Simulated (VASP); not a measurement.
# TiB2 (P6/mmm) in VASP: further runs

The runs below take TiB2 through electric field gradients, with PBEsol.

Everything below comes from runs of VASP 6.6.1. Logs are shortened: lines on timing, memory, paths and dates and some standing lists are left out, and cuts for length are marked.

### 1 The cell of the first run

The structure is hexagonal, space group P6/mmm (No. 191). Conventional cell: a = 3.049 Å, b = 3.049 Å, c = 3.250 Å, α = 90.00°, β = 90.00°, γ = 120.00°. Within 3.3 Å of Ti (site symmetry 6/mmm) lie 12 B at 2.40 Å and 8 Ti at 3.05 to 3.25 Å. B (site symmetry -6m2) has 3 B at 1.76 Å within 2.3 Å.

### 2 Electric field gradients, PBEsol (8.72 Å³/atom)

Input file INCAR:

```
SYSTEM = TiB2
  PREC = Accurate
  ENCUT = 520
  EDIFF = 1E-8
  ISMEAR = -1
  SIGMA = 0.08
  LREAL = .False.
  LASPH = .True.
  NELM = 80
  ALGO = Normal
  ISIF = 2
  LWAVE = .False.
  LCHARG = .False.
  GGA = PS
  LEFG = .True.
  NBANDS = 16
```

Input file KPOINTS:

```
regular mesh
0
Gamma
  15 15 13
  0 0 0
```

Input file POSCAR:

```
TiB2
1.0
    3.0492597015      0.0000000000      0.0000000000
   -1.5246298507      2.6407363642      0.0000000000
    0.0000000000      0.0000000000      3.2497807555
Ti B
1 2
Direct
    0.0000000000      0.0000000000      0.0000000000
    0.3333333333      0.6666666667      0.5000000000
    0.6666666667      0.3333333333      0.5000000000
```

Potentials or basis: VASP PAW PBE potentials, release 64 (Ti_sv, B).

Launch:

```
> cat potpaw_PBE.64/Ti_sv/POTCAR potpaw_PBE.64/B/POTCAR > POTCAR
> mpirun -np 1 vasp_std > vasp.out
```

OUTCAR:

```text
SYSTEM = TiB2
   PREC = Accurate
   ENCUT = 520
   EDIFF = 1E-8
   ISMEAR = -1
   LREAL = .False.
   LASPH = .True.
   NELM = 80
   ISIF = 2
   GGA = PS

 ion  position               nearest neighbor table
   1  0.000  0.000  0.000-   2 2.40   3 2.40   2 2.40   3 2.40   2 2.40   2 2.40   3 2.40   3 2.40
                             3 2.40   3 2.40   2 2.40   2 2.40
   2  0.333  0.667  0.500-   3 1.76   3 1.76   3 1.76   1 2.40   1 2.40   1 2.40   1 2.40   1 2.40
                             1 2.40
   3  0.667  0.333  0.500-   2 1.76   2 1.76   2 1.76   1 2.40   1 2.40   1 2.40   1 2.40   1 2.40
                             1 2.40

  LATTYP: Found a hexagonal cell.
 ALAT       =     3.0492597015
 C/A-ratio  =     1.0657605693

  Lattice vectors:

 A1 = (   3.0492597015,   0.0000000000,   0.0000000000)
 A2 = (  -1.5246298507,   2.6407363642,   0.0000000000)
 A3 = (   0.0000000000,   0.0000000000,   3.2497807555)

Analysis of symmetry for initial positions (statically):
=====================================================================
 Subroutine PRICEL returns:
 Original cell was already a primitive cell.

 Routine SETGRP: Setting up the symmetry group for a
 hexagonal supercell.

 Subroutine GETGRP returns: Found 24 space group operations
 (whereof 24 operations were pure point group operations)
 out of a pool of 24 trial point group operations.

The static configuration has the point symmetry D_6h.

Analysis of symmetry for dynamics (positions and initial velocities):
=====================================================================
 Subroutine PRICEL returns:
 Original cell was already a primitive cell.

 Routine SETGRP: Setting up the symmetry group for a
 hexagonal supercell.

 Subroutine GETGRP returns: Found 24 space group operations
 (whereof 24 operations were pure point group operations)
 out of a pool of 24 trial point group operations.

The dynamic configuration has the point symmetry D_6h.

 Subroutine INISYM returns: Found 24 space group operations
 (whereof 24 operations are pure point group operations),
 and found     1 'primitive' translations

----------------------------------------------------------------------------------------

                                     Primitive cell

  volume of cell :      26.1682

  direct lattice vectors                    reciprocal lattice vectors
     3.049259702  0.000000000  0.000000000     0.327948452  0.189341127  0.000000000
    -1.524629851  2.640736364  0.000000000     0.000000000  0.378682255  0.000000000
     0.000000000  0.000000000  3.249780755     0.000000000  0.000000000  0.307713066

  length of vectors
     3.049259702  3.049259701  3.249780755     0.378682255  0.378682255  0.307713066

  position of ions in fractional coordinates (direct lattice)
     0.000000000  0.000000000  0.000000000
     0.333333333  0.666666667  0.500000000
     0.666666667  0.333333333  0.500000000

  ion indices of the primitive-cell ions
   primitive index   ion index
                 1           1
                 2           2
                 3           3

----------------------------------------------------------------------------------------

 KPOINTS: regular mesh

Automatic generation of k-mesh.
 Grid dimensions read from file:
 generate k-points for:   15   15   13

 Generating k-lattice:

  Cartesian coordinates                     Fractional coordinates (reciprocal lattice)
     0.021863230  0.012622742  0.000000000     0.066666667  0.000000000  0.000000000
     0.000000000  0.025245484  0.000000000     0.000000000  0.066666667  0.000000000
     0.000000000  0.000000000  0.023670236     0.000000000  0.000000000  0.076923077

  Length of vectors
     0.025245484  0.025245484  0.023670236

  Shift w.r.t. Gamma in fractional coordinates (k-lattice)
     0.000000000  0.000000000  0.000000000

 Subroutine IBZKPT returns following result:
 ===========================================

 Found    189 irreducible k-points:

 Following reciprocal coordinates:
            Coordinates               Weight
  0.000000  0.000000  0.000000      1.000000
  0.066667  0.000000  0.000000      6.000000
  0.133333  0.000000  0.000000      6.000000
  0.200000  0.000000  0.000000      6.000000
  0.266667  0.000000  0.000000      6.000000
  0.333333  0.000000  0.000000      6.000000
[... 16 lines left out ...]
  0.333333  0.200000  0.000000     12.000000
  0.400000  0.200000  0.000000      6.000000
 [... further k-points ...]
   k-points           NKPTS =    189   k-points in BZ     NKDIM =    189   number of bands    NBANDS=     16
   number of dos      NEDOS =    301   number of ions     NIONS =      3
   total plane-waves  NPLWV =  13824
   dimension x,y,z NGX =    24 NGY =   24 NGZ =   24
   dimension x,y,z NGXF=    48 NGYF=   48 NGZF=   48
   ions per type =               1   2
   NGX,Y,Z   is equivalent  to a cutoff of  13.08, 13.08, 12.28 a.u.
   NGXF,Y,Z  is equivalent  to a cutoff of  26.17, 26.17, 24.55 a.u.
 SYSTEM =  TiB2
   PREC   = accura    normal or accurate (medium, high low for compatibility)
   ISTART =      0    job   : 0-new  1-cont  2-samecut
   ICHARG =      2    charge: 1-file 2-atom 10-const
   ISPIN  =      1    spin polarized calculation?
   LNONCOLLINEAR =      F non collinear calculations
   LSORBIT =      F    spin-orbit coupling
   LASPH  =      T    aspherical Exc in radial PAW
   ENCUT  =  520.0 eV  38.22 Ry    6.18 a.u.   5.67  5.67  6.04*2*pi/ulx,y,z
   NELM   =     80;   NELMIN=  2; NELMDL= -5     # of ELM steps
   EDIFF  = 0.1E-07   stopping-criterion for ELM
   LREAL  =      F    real-space projection
   EDIFFG = 0.1E-06   stopping-criterion for IOM
   NSW    =      0    number of steps for IOM
   IBRION =     -1    ionic relax: 0-MD 1-quasi-New 2-CG
   NFREE  =      0    steps in history (QN), initial steepest desc. (CG)
   ISIF   =      2    stress and relaxation
   ISYM   =      2    0-nonsym 1-usesym 2-fastsym
   POTIM  = 0.5000    time-step for ionic-motion
   TEBEG  =    0.0;   TEEND  =   0.0 temperature during run
   PSTRESS=    0.0 pullay stress
   NELECT =      18.0000    total number of electrons
   NUPDOWN=      -1.0000    fix difference up-down
   EMIN   =  10.00;   EMAX   =-10.00  energy-range for DOS
   EFERMI =   0.00;   METHOD = LEGACY
   ISMEAR =    -1;   SIGMA  =   0.08  broadening in eV -4-tet -1-fermi 0-gaus
   EFERMI_NEDOS =   21; number of points for ismear=-14 and -15
   IALGO  =     38    algorithm
   IMIX   =      4    mixing-type and parameters
     AMIX     =   0.40;   BMIX     =  1.00
     AMIX_MAG =   1.60;   BMIX_MAG =  1.00
  volume/ion in A,a.u.               =       8.72        58.86
  Fermi-wavevector in a.u.,A,eV,Ry     =   1.445133  2.730905 28.414536  2.088409
  Thomas-Fermi vector in A             =   2.563349
   LORBIT       =      0    0 simple, 1 ext, 2 COOP (PROOUT), +10 PAW based schemes
   GGA     = PS    functional components
   LHFCALC =     F    Hartree Fock is set to
   AEXX    =    0.0000 exact exchange contribution
   IVDW    =     0    specifies the selected vdW correction
   LEPSILON=     F    determine dielectric tensor
   LRPA    =     F    only Hartree local field effects (RPA)
 non-spin polarized calculation
  energy-cutoff  :      520.00
  volume of cell :       26.17
 maximum number of plane-waves:       721
 NGX is ok and might be reduce to    24

 number of electron      18.0000002 magnetization

 Free energy of the ion-electron system (eV)
  ---------------------------------------------------
  ext. energy  EPLUGINS =         0.00000000
  ---------------------------------------------------
  free energy    TOTEN  =       -25.76431298 eV

  energy without entropy =      -25.75603731  energy(sigma->0) =      -25.76017515

 E-fermi :   9.7008     XC(G=0): -12.7768

 val. band max:        9.6779466936   @ k =   0.0000   0.0000   0.3846
 cond. band min:       9.7024601433   @ k =   0.2000   0.2000   0.0769
 fundamental gap:      0.0245134497
 Fermi energy:         9.7008241450

 k-point     1 :       0.0000    0.0000    0.0000
  band No.  band energies     occupation
      1     -47.0564      2.00000
      2     -23.5122      2.00000
      3     -23.2027      2.00000
      4     -23.2027      2.00000
      5      -3.6687      2.00000
      6       7.1409      2.00000
[... 8 lines left out ...]
     15      15.3712      0.00000
     16      16.4972      0.00000

 k-point     2 :       0.0667    0.0000    0.0000
  band No.  band energies     occupation
      1     -47.0542      2.00000
      2     -23.5093      2.00000
      3     -23.2197      2.00000
      4     -23.2066      2.00000
      5      -3.5842      2.00000
      6       6.8930      2.00000
[... 8 lines left out ...]
     15      15.9068      0.00000
     16      16.7641      0.00000

 k-point     3 :       0.1333    0.0000    0.0000
  band No.  band energies     occupation
      1     -47.0480      2.00000
      2     -23.5014      2.00000
      3     -23.2677      2.00000
      4     -23.2175      2.00000
      5      -3.3338      2.00000
      6       6.2220      2.00000
[... 8 lines left out ...]
     15      17.0700      0.00000
     16      17.5705      0.00000

 k-point     4 :       0.2000    0.0000    0.0000
  band No.  band energies     occupation
      1     -47.0388      2.00000
      2     -23.4896      2.00000
      3     -23.3378      2.00000
      4     -23.2336      2.00000
      5      -2.9259      2.00000
      6       5.2895      2.00000
[... 8 lines left out ...]
     15      17.4418      0.00000
     16      18.5198      0.00000
[... 324 lines left out ...]
 k-point    22 :       0.2667    0.2000    0.0000
  band No.  band energies     occupation
      1     -47.0081      2.00000
      2     -23.5110      2.00000
      3     -23.4505      2.00000
      4     -23.3428      2.00000
      5      -0.8097      2.00000
      6       2.8112      2.00000
[... 8 lines left out ...]
     15      18.0945      0.00000
     16      19.3711      0.00000

 k-point    23 :       0.3333    0.2000    0.0000
  band No.  band energies     occupation
      1     -47.0030      2.00000
      2     -23.5330      2.00000
      3     -23.4441      2.00000
      4     -23.3670      2.00000
      5       0.0203      2.00000
      6       1.8902      2.00000
[... 8 lines left out ...]
     15      18.2379      0.00000
     16      19.4189      0.00000

 k-point    24 :       0.4000    0.2000    0.0000
  band No.  band energies     occupation
      1     -47.0012      2.00000
      2     -23.5404      2.00000
      3     -23.4418      2.00000
      4     -23.3760      2.00000
      5       0.8735      2.00000
      6       0.9945      2.00000
[... 8 lines left out ...]
     15      18.3154      0.00000
     16      19.4293      0.00000

 [... further k-points ...]

------------------------ aborting loop because EDIFF is reached ----------------------------------------

  FORCE on cell =-STRESS in cart. coord.  units (eV):
  Direction    XX          YY          ZZ          XY          YZ          ZX
  --------------------------------------------------------------------------------------
  -------------------------------------------------------------------------------------
  Total       -1.4545892     -1.4545892     -1.7450078     -0.0000000      0.0000000      0.0000000
  in kB      -89.0589185    -89.0589185   -106.8401350     -0.0000000      0.0000000      0.0000000
  external PRESSURE =     -94.9859907 kB  Pullay stress =       0.0000000 kB

 VOLUME and BASIS-vectors are now :
 -----------------------------------------------------------------------------
  energy-cutoff  :      520.00
  volume of cell :       26.17
      direct lattice vectors                 reciprocal lattice vectors
     3.049259702  0.000000000  0.000000000     0.327948452  0.189341127  0.000000000
    -1.524629851  2.640736364  0.000000000     0.000000000  0.378682255  0.000000000
     0.000000000  0.000000000  3.249780755     0.000000000  0.000000000  0.307713066

 POSITION                                       TOTAL-FORCE (eV/Angst)
 -----------------------------------------------------------------------------------
      0.00000      0.00000      0.00000         0.000000      0.000000      0.000000
     -0.00000      1.76049      1.62489         0.000000     -0.000000     -0.000000
      1.52463      0.88025      1.62489        -0.000000      0.000000      0.000000
 -----------------------------------------------------------------------------------
    total drift:                               -0.000000      0.000000      0.000000

  FREE ENERGIE OF THE ION-ELECTRON SYSTEM (eV)
  ---------------------------------------------------
  free  energy   TOTEN  =       -25.7643129843 eV

  energy  without entropy=      -25.7560373090  energy(sigma->0) =      -25.76017515

 Electric field gradients (V/A^2)
---------------------------------------------------------------------
 ion       V_xx      V_yy      V_zz      V_xy      V_xz      V_yz
---------------------------------------------------------------------
   1      -9.209    -9.211    18.420    -0.001    -0.000    -0.000
   2      -2.324    -2.324     4.648     0.000     0.000    -0.000
   3      -2.324    -2.324     4.648     0.000     0.000    -0.000
---------------------------------------------------------------------

 Electric field gradients after diagonalization (V/A^2)
 (convention: |V_zz| > |V_xx| > |V_yy|)
----------------------------------------------------------------------
 ion       V_xx      V_yy      V_zz     asymmetry (V_yy - V_xx)/ V_zz
----------------------------------------------------------------------
   1      -9.211    -9.208    18.420       0.000
   2      -2.324    -2.324     4.648       0.000
   3      -2.324    -2.324     4.648       0.000
----------------------------------------------------------------------

           NMR quadrupolar parameters

 Cq : quadrupolar parameter    Cq=e*Q*V_zz/h
 eta: asymmetry parameters     (V_yy - V_xx)/ V_zz
 Q  : nuclear electric quadrupole moment in mb (millibarn)
----------------------------------------------------------------------
 ion       Cq(MHz)       eta       Q (mb)
----------------------------------------------------------------------
   1       0.045       0.000       1.000
   2       0.011       0.000       1.000
   3       0.011       0.000       1.000
----------------------------------------------------------------------
```

Run time: 42 s. Hardware: 1 thread of Intel Xeon Platinum 8488C (Sapphire Rapids), shared host; peak memory 0.2 GiB.

What came out:

| Item | Value |
| --- | --- |
| Free energy | -25.7643 eV |
| Pressure | -9.5 GPa |
| Band gap on the k mesh | zero (bands 9 and 10 overlap by 0.45 eV) |
| Largest electric field gradient by atom | Ti +18.4; B +4.6 V/Å² |

Stress tensor (GPa, compression positive):
```
 -8.91   0.00   0.00
  0.00  -8.91   0.00
  0.00   0.00 -10.68
```

Levels at points of the mesh, in eV from the Fermi level:
| k point | band 5 | band 6 | band 7 | band 8 | band 9 | band 10 | band 11 | band 12 | band 13 | band 14 |
| --- | --- | --- | --- | --- | --- | --- | --- | --- | --- | --- |
| (0.00, 0.00, 0.00) | -13.37 | -2.56 | -2.56 | -2.31 | -2.11 | 1.83 | 1.83 | 3.58 | 3.58 | 5.67 |

Electric field gradients, principal values (V/Å²):
```
atom   least  middle  greatest (by size)
1 Ti  -9.208  -9.211              18.420
 2 B  -2.324  -2.324               4.648
 3 B  -2.324  -2.324               4.648
```

Caveat: the cell stands under tension; without QUAD_EFG the Cq values of the log hold for a quadrupole moment of 1 mb, not for the nuclei; the PAW data sets were made with another functional, which shifts forces and pressure a little.

(Continued in part 2 of 2.)

The gap in the log of VASP goes by the Fermi energy; the results here count the filled bands.